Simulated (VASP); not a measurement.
# MgSeI in VASP: notebook

MgSeI is run at these levels: PBE; tasks: single point.

Everything below comes from runs of VASP 6.6.1. Logs are shortened: lines on timing, memory, paths and dates and some standing lists are left out, and cuts for length are marked.

## Step 1: The cell of the first run

The cell holds a sheet with vacuum, 3 atoms: a = 3.770 Å, b = 3.770 Å, c = 31.045 Å, α = 90.00°, β = 90.00°, γ = 120.00°.

## Step 2: Single point, PBE

The input, INCAR:

```
ALGO = Normal
DIPOL = 0.5 0.5 0.275
EDIFF = 1E-6
ENCUT = 520
GGA = PE
GGA_COMPAT = False
IDIPOL = 3
ISIF = 2
ISMEAR = 0
LASPH = True
LCHARG = True
LDIPOL = True
LELF = True
LREAL = False
LVACPOTAV = True
LVHAR = True
LWAVE = False
NBANDS = 14
NELM = 120
NELMDL = -8
PREC = Accurate
SIGMA = 0.1
```

The input, KPOINTS:

```
k-points
0
Gamma
  12 12 1
```

The input, POSCAR:

```
MgSeI
1.0
    3.7695422274     -0.0000002699      0.0000000000
   -1.8847708799      3.2645194645      0.0000000000
    0.0000000000      0.0000000000     31.0453511599
Mg Se I
1 1 1
Direct
    0.0000000000      0.0000000000      0.2799897533
    0.6666666667      0.3333333333      0.3306689053
    0.3333333333      0.6666666667      0.2143924039
```

Potentials or basis: VASP PAW PBE potentials, release 64 (Mg, Se, I).

Started as:

```console
$ cat potpaw_PBE.64/Mg/POTCAR potpaw_PBE.64/Se/POTCAR potpaw_PBE.64/I/POTCAR > POTCAR
$ mpirun -np 1 vasp_std > vasp.out
```

OUTCAR:

```text
EDIFF = 1E-6
   ENCUT = 520
   GGA = PE
   ISIF = 2
   ISMEAR = 0
   LASPH = True
   LREAL = False
   NELM = 120
   NELMDL = -8
   PREC = Accurate

 ion  position               nearest neighbor table
   1  0.000  0.000  0.280-   2 2.69   2 2.69   2 2.69   3 2.98   3 2.98   3 2.98
   2  0.667  0.333  0.331-   1 2.69   1 2.69   1 2.69
   3  0.333  0.667  0.214-   1 2.98   1 2.98   1 2.98

  LATTYP: Found a hexagonal cell.
 ALAT       =     3.7695422274
 C/A-ratio  =     8.2358411943

  Lattice vectors:

 A1 = (   3.7695422274,  -0.0000002699,   0.0000000000)
 A2 = (  -1.8847708799,   3.2645194645,   0.0000000000)
 A3 = (   0.0000000000,   0.0000000000,  31.0453511599)

Analysis of symmetry for initial positions (statically):
=====================================================================
 Subroutine PRICEL returns:
 Original cell was already a primitive cell.

 Routine SETGRP: Setting up the symmetry group for a
 hexagonal supercell.

 Subroutine GETGRP returns: Found  6 space group operations
 (whereof  6 operations were pure point group operations)
 out of a pool of 24 trial point group operations.

The static configuration has the point symmetry C_3v.

Analysis of symmetry for dynamics (positions and initial velocities):
=====================================================================
 Subroutine PRICEL returns:
 Original cell was already a primitive cell.

 Routine SETGRP: Setting up the symmetry group for a
 hexagonal supercell.

 Subroutine GETGRP returns: Found  6 space group operations
 (whereof  6 operations were pure point group operations)
 out of a pool of 24 trial point group operations.

The dynamic configuration has the point symmetry C_3v.

 Subroutine INISYM returns: Found  6 space group operations
 (whereof  6 operations are pure point group operations),
 and found     1 'primitive' translations

----------------------------------------------------------------------------------------

                                     Primitive cell

  volume of cell :     382.0361

  direct lattice vectors                    reciprocal lattice vectors
     3.769542227 -0.000000270  0.000000000     0.265284213  0.153161886  0.000000000
    -1.884770880  3.264519465  0.000000000     0.000000022  0.306323810  0.000000000
     0.000000000  0.000000000 31.045351160     0.000000000  0.000000000  0.032210942

  length of vectors
     3.769542227  3.769542227 31.045351160     0.306323810  0.306323810  0.032210942

  position of ions in fractional coordinates (direct lattice)
     0.000000000  0.000000000  0.279989753
     0.666666667  0.333333333  0.330668905
     0.333333333  0.666666667  0.214392404

  ion indices of the primitive-cell ions
   primitive index   ion index
                 1           1
                 2           2
                 3           3

----------------------------------------------------------------------------------------

 KPOINTS: k-points

Automatic generation of k-mesh.
 Grid dimensions read from file:
 generate k-points for:   12   12    1

 Generating k-lattice:

  Cartesian coordinates                     Fractional coordinates (reciprocal lattice)
     0.022107018  0.012763491  0.000000000     0.083333333 -0.000000000  0.000000000
     0.000000002  0.025526984  0.000000000     0.000000000  0.083333333  0.000000000
     0.000000000  0.000000000  0.032210942     0.000000000  0.000000000  1.000000000

  Length of vectors
     0.025526984  0.025526984  0.032210942

  Shift w.r.t. Gamma in fractional coordinates (k-lattice)
     0.000000000  0.000000000  0.000000000

 Subroutine IBZKPT returns following result:
 ===========================================

 Found     19 irreducible k-points:

 Following reciprocal coordinates:
            Coordinates               Weight
  0.000000  0.000000  0.000000      1.000000
  0.083333 -0.000000  0.000000      6.000000
  0.166667 -0.000000  0.000000      6.000000
  0.250000  0.000000  0.000000      6.000000
  0.333333  0.000000  0.000000      6.000000
  0.416667  0.000000  0.000000      6.000000
[... 11 lines left out ...]
  0.333333  0.250000  0.000000     12.000000
  0.333333  0.333333  0.000000      2.000000
   k-points           NKPTS =     19   k-points in BZ     NKDIM =     19   number of bands    NBANDS=     14
   number of dos      NEDOS =    301   number of ions     NIONS =      3
   total plane-waves  NPLWV = 188160
   dimension x,y,z NGX =    28 NGY =   28 NGZ =  240
   dimension x,y,z NGXF=    56 NGYF=   56 NGZF=  480
   ions per type =               1   1   1
   NGX,Y,Z   is equivalent  to a cutoff of  12.35, 12.35, 12.85 a.u.
   NGXF,Y,Z  is equivalent  to a cutoff of  24.70, 24.70, 25.70 a.u.
 SYSTEM =  unknown system
   PREC   = accura    normal or accurate (medium, high low for compatibility)
   ISTART =      0    job   : 0-new  1-cont  2-samecut
   ICHARG =      2    charge: 1-file 2-atom 10-const
   ISPIN  =      1    spin polarized calculation?
   LNONCOLLINEAR =      F non collinear calculations
   LSORBIT =      F    spin-orbit coupling
   LASPH  =      T    aspherical Exc in radial PAW
   ENCUT  =  520.0 eV  38.22 Ry    6.18 a.u.   7.01  7.01 57.72*2*pi/ulx,y,z
   NELM   =    120;   NELMIN=  2; NELMDL= -8     # of ELM steps
   EDIFF  = 0.1E-05   stopping-criterion for ELM
   LREAL  =      F    real-space projection
   EDIFFG = 0.1E-04   stopping-criterion for IOM
   NSW    =      0    number of steps for IOM
   IBRION =     -1    ionic relax: 0-MD 1-quasi-New 2-CG
   NFREE  =      0    steps in history (QN), initial steepest desc. (CG)
   ISIF   =      2    stress and relaxation
   ISYM   =      2    0-nonsym 1-usesym 2-fastsym
   POTIM  = 0.5000    time-step for ionic-motion
   TEBEG  =    0.0;   TEEND  =   0.0 temperature during run
   PSTRESS=    0.0 pullay stress
   NELECT =      15.0000    total number of electrons
   NUPDOWN=      -1.0000    fix difference up-down
   EMIN   =  10.00;   EMAX   =-10.00  energy-range for DOS
   EFERMI =   0.00;   METHOD = LEGACY
   ISMEAR =     0;   SIGMA  =   0.10  broadening in eV -4-tet -1-fermi 0-gaus
   EFERMI_NEDOS =   21; number of points for ismear=-14 and -15
   IALGO  =     38    algorithm
   IMIX   =      4    mixing-type and parameters
     AMIX     =   0.40;   BMIX     =  1.00
     AMIX_MAG =   1.60;   BMIX_MAG =  1.00
  volume/ion in A,a.u.               =     127.35       859.37
  Fermi-wavevector in a.u.,A,eV,Ry     =   0.556421  1.051484  4.212428  0.309605
  Thomas-Fermi vector in A             =   1.590581
   LORBIT       =      0    0 simple, 1 ext, 2 COOP (PROOUT), +10 PAW based schemes
   GGA     = PE    functional components
   LHFCALC =     F    Hartree Fock is set to
   AEXX    =    0.0000 exact exchange contribution
   IVDW    =     0    specifies the selected vdW correction
   LEPSILON=     F    determine dielectric tensor
   LRPA    =     F    only Hartree local field effects (RPA)
 non-spin polarized calculation
 Gauss-broadening in eV      SIGMA  =   0.10
  energy-cutoff  :      520.00
  volume of cell :      382.04
 maximum number of plane-waves:     10343
 NGX is ok and might be reduce to    28
   NGX = 13   NGY = 13   NGZ =115

 dipolmoment           0.000000      0.000000     -0.021601 electrons x Angstroem

 number of electron      15.0000000 magnetization

 dipolmoment           0.000000      0.000000      0.067527 electrons x Angstroem

 Free energy of the ion-electron system (eV)
  ---------------------------------------------------
  ext. energy  EPLUGINS =         0.00000000
  ---------------------------------------------------
  free energy    TOTEN  =        -8.28787033 eV

  energy without entropy =       -8.27556638  energy(sigma->0) =       -8.28171836

 E-fermi :  -4.3078     XC(G=0):  -2.2875

 val. band max:       -4.3462208040   @ k =   0.4167   0.0000   0.0000
 cond. band min:      -4.3064763917   @ k =   0.2500   0.0833   0.0000
 fundamental gap:      0.0397444123
 Fermi energy:        -4.3078061652

 k-point     1 :       0.0000    0.0000    0.0000
  band No.  band energies     occupation
      1     -16.9161      2.00000
      2     -16.0565      2.00000
      3      -7.9785      2.00000
      4      -5.3841      2.00000
      5      -4.0216      0.00005
      6      -4.0216      0.00005
      7      -3.5703      0.00000
      8      -3.5703      0.00000
      9      -0.1816      0.00000
     10       1.1397      0.00000
     11       1.5153      0.00000
     12       1.7479      0.00000
     13       2.2047      0.00000
     14       2.3734      0.00000

 k-point     2 :       0.0833   -0.0000    0.0000
  band No.  band energies     occupation
      1     -16.8630      2.00000
      2     -16.0157      2.00000
      3      -7.9184      2.00000
      4      -5.3561      2.00000
      5      -4.4475      1.95181
      6      -4.1195      0.00773
      7      -3.9463      0.00000
      8      -3.6314      0.00000
      9       0.0307      0.00000
     10       1.2952      0.00000
     11       1.7432      0.00000
     12       1.9424      0.00000
     13       2.2975      0.00000
     14       2.4632      0.00000

 k-point     3 :       0.1667   -0.0000    0.0000
  band No.  band energies     occupation
      1     -16.7112      2.00000
      2     -15.9006      2.00000
      3      -7.7527      2.00000
      4      -5.5236      2.00000
      5      -5.1419      2.00000
      6      -4.7527      2.00000
      7      -4.3620      1.55689
      8      -3.7961      0.00000
      9       0.4153      0.00000
     10       1.4923      0.00000
     11       1.9286      0.00000
     12       2.0877      0.00000
     13       2.5421      0.00000
     14       2.7231      0.00000
[... 239 lines left out ...]
 k-point    18 :       0.3333    0.2500    0.0000
  band No.  band energies     occupation
      1     -15.8420      2.00000
      2     -15.2947      2.00000
      3      -7.8913      2.00000
      4      -7.0823      2.00000
      5      -6.7263      2.00000
      6      -6.1891      2.00000
      7      -5.4588      2.00000
      8      -4.8620      2.00000
      9       0.0058      0.00000
     10       1.4430      0.00000
     11       1.7901      0.00000
     12       3.7878      0.00000
     13       4.0493      0.00000
     14       4.4013      0.00000

 k-point    19 :       0.3333    0.3333    0.0000
  band No.  band energies     occupation
      1     -15.8015      2.00000
      2     -15.2679      2.00000
      3      -7.6787      2.00000
      4      -7.2671      2.00000
      5      -6.7391      2.00000
      6      -6.4981      2.00000
      7      -5.4957      2.00000
      8      -4.8675      2.00000
      9       0.0100      0.00000
     10       1.3579      0.00000
     11       1.7647      0.00000
     12       3.8044      0.00000
     13       4.7291      0.00000
     14       4.9759      0.00000

------------------------ aborting loop because EDIFF is reached ----------------------------------------

  FORCE on cell =-STRESS in cart. coord.  units (eV):
  Direction    XX          YY          ZZ          XY          YZ          ZX
  --------------------------------------------------------------------------------------
  -------------------------------------------------------------------------------------
  Total       -0.0327577     -0.0327577     -0.0403207     -0.0000000     -0.0000000      0.0000000
  in kB       -0.1373788     -0.1373788     -0.1690963     -0.0000000     -0.0000000      0.0000000
  external PRESSURE =      -0.1479513 kB  Pullay stress =       0.0000000 kB

 VOLUME and BASIS-vectors are now :
 -----------------------------------------------------------------------------
  energy-cutoff  :      520.00
  volume of cell :      382.04
      direct lattice vectors                 reciprocal lattice vectors
     3.769542227 -0.000000270  0.000000000     0.265284213  0.153161886  0.000000000
    -1.884770880  3.264519465  0.000000000     0.000000022  0.306323810  0.000000000
     0.000000000  0.000000000 31.045351160     0.000000000  0.000000000  0.032210942

 POSITION                                       TOTAL-FORCE (eV/Angst)
 -----------------------------------------------------------------------------------
      0.00000      0.00000      8.69238        -0.000000      0.000000     -0.002562
      1.88477      1.08817     10.26573        -0.000000      0.000000     -0.009319
      0.00000      2.17635      6.65589         0.000000     -0.000000      0.011880
 -----------------------------------------------------------------------------------
    total drift:                                0.000000     -0.000000     -0.000051

  FREE ENERGIE OF THE ION-ELECTRON SYSTEM (eV)
  ---------------------------------------------------
  free  energy   TOTEN  =        -8.2878703345 eV

  energy  without entropy=       -8.2755663834  energy(sigma->0) =       -8.28171836

 vacuum level on the upper side and lower side of the slab         2.428         1.436
```

It took 5.6 min on 1 thread of Intel Xeon (Emerald Rapids), shared host; peak memory 0.53 GiB.

What came out:

| Item | Value |
| --- | --- |
| Free energy | -8.2879 eV |
| Largest force | 0.012 eV/Å |
| Band gap on the k mesh | zero (an odd number of electrons rules out a gap without spin polarisation) |

Forces in eV/Å, atoms in the order of the input:
```
Mg   0.000  0.000 -0.003
Se   0.000  0.000 -0.009
I    0.000  0.000  0.012
```

Caveat: spin-orbit coupling is left out, which moves the levels of the heavy elements; an odd number of electrons without spin polarisation forces a metal; a magnetic or distorted state may lie lower.

## Step 3: Single point, PBE

This run uses another cell than the first one.

The input, INCAR:

```
PREC = Accurate
ENCUT = 520
EDIFF = 1E-6
ISMEAR = 0
SIGMA = 0.1
LREAL = F
LASPH = T
NELM = 120
ALGO = Normal
ISIF = 2
LWAVE = F
LCHARG = F
LDIPOL = T
IDIPOL = 3
DIPOL = 0.5 0.5 0.502
GGA = PE
NBANDS = 14
GGA_COMPAT = F
NELMDL = -8
```

The input, KPOINTS:

```
regular mesh
0
Gamma
  6 6 1
```

The input, POSCAR:

```
MgSeI
1.0
    3.4666917000      0.0000000000      0.0000000000
   -1.7333454200      3.0022429000      0.0000000000
    0.0000000000      0.0000000000     17.0000000000
Mg Se I
1 1 1
Direct
    0.0000000000      0.0000000000      0.5067058800
    0.6666666700      0.3333333300      0.5862611000
    0.3333333300      0.6666666700      0.4137389000
```

Potentials or basis: VASP PAW PBE potentials, release 64 (Mg, Se, I).

Started as:

```console
$ cat potpaw_PBE.64/Mg/POTCAR potpaw_PBE.64/Se/POTCAR potpaw_PBE.64/I/POTCAR > POTCAR
$ mpirun -np 1 vasp_std > vasp.out
```

Run time: 67 s. Hardware: 1 thread of Intel Xeon 8481C, shared host; peak memory 0.31 GiB.

It converged, with:

```yaml
Free_energy: -6.5049 eV
Largest_force: 4.268 eV/Å
Band_gap_on_the_k_mesh: zero (an odd number of electrons rules out a gap without spin polarisation)
```

Forces on the atoms (eV/Å):
```
Mg   0.000  0.000  0.862
Se   0.000  0.000  3.406
I    0.000  0.000 -4.268
```

Levels at points of the mesh, in eV from the Fermi level:
```csv
k point,band 3,band 4,band 5,band 6,band 7,band 8,band 9,band 10,band 11,band 12
"(0.00, 0.00, 0.00)",-4.61,-0.85,0.19,0.19,1.17,1.17,4.66,6.08,6.32,6.50
"(0.50, 0.00, 0.00)",-5.95,-4.35,-2.10,-1.54,-0.63,0.00,4.23,5.09,6.31,7.19
```

Caveat: spin-orbit coupling is left out, which moves the levels of the heavy elements; an odd number of electrons without spin polarisation forces a metal; a magnetic or distorted state may lie lower.

## Step 4: Single point, PBE

The input, INCAR:

```
SYSTEM = MgSeI
  PREC = Accurate
  ENCUT = 520
  EDIFF = 1E-6
  ISMEAR = 0
  SIGMA = 0.1
  LREAL = .FALSE.
  LASPH = .TRUE.
  NELM = 120
  ALGO = Normal
  ISIF = 2
  LWAVE = .FALSE.
  LCHARG = .FALSE.
  LDIPOL = .TRUE.
  IDIPOL = 3
  DIPOL = 0.5 0.5 0.275
  GGA = PE
  NBANDS = 14
  GGA_COMPAT = .FALSE.
  NELMDL = -8
```

The input, KPOINTS:

```
Automatic mesh
0
G
  12 12 1
  0 0 0
```

The input, POSCAR:

```
MgSeI
1.0
    3.7695422274     -0.0000002699      0.0000000000
   -1.8847708799      3.2645194645      0.0000000000
    0.0000000000      0.0000000000     31.0453511599
Mg Se I
1 1 1
Direct
    0.0000000000      0.0000000000      0.2799897533
    0.6666666667      0.3333333333      0.3306689053
    0.3333333333      0.6666666667      0.2143924039
```

Started as:

```console
$ cat potpaw_PBE.64/Mg/POTCAR potpaw_PBE.64/Se/POTCAR potpaw_PBE.64/I/POTCAR > POTCAR
$ mpirun -np 1 vasp_std > vasp.out
```

It took 3.9 min on 1 thread of Intel Xeon 8481C, shared host; peak memory 0.53 GiB.

The run converged. Its results:

```yaml
Free_energy: -8.2879 eV
Largest_force: 0.012 eV/Å
Band_gap_on_the_k_mesh: zero (an odd number of electrons rules out a gap without spin polarisation)
```

Forces in eV/Å, atoms in the order of the input:
```
Mg   0.000  0.000 -0.003
Se   0.000  0.000 -0.009
I    0.000  0.000  0.012
```

Levels at points of the mesh, in eV from the Fermi level:
```tsv
k point	band 4	band 5	band 6	band 7	band 8	band 9	band 10	band 11	band 12	band 13
(0.00, 0.00, 0.00)	-1.08	0.29	0.29	0.74	0.74	4.13	5.45	5.82	6.06	6.51
(0.50, 0.00, 0.00)	-3.18	-1.76	-0.83	-0.66	-0.09	3.76	5.28	5.43	6.45	8.03
```

Caveat: spin-orbit coupling is left out, which moves the levels of the heavy elements; an odd number of electrons without spin polarisation forces a metal; a magnetic or distorted state may lie lower.

The gap in the log of VASP goes by the Fermi energy; the results here count the filled bands.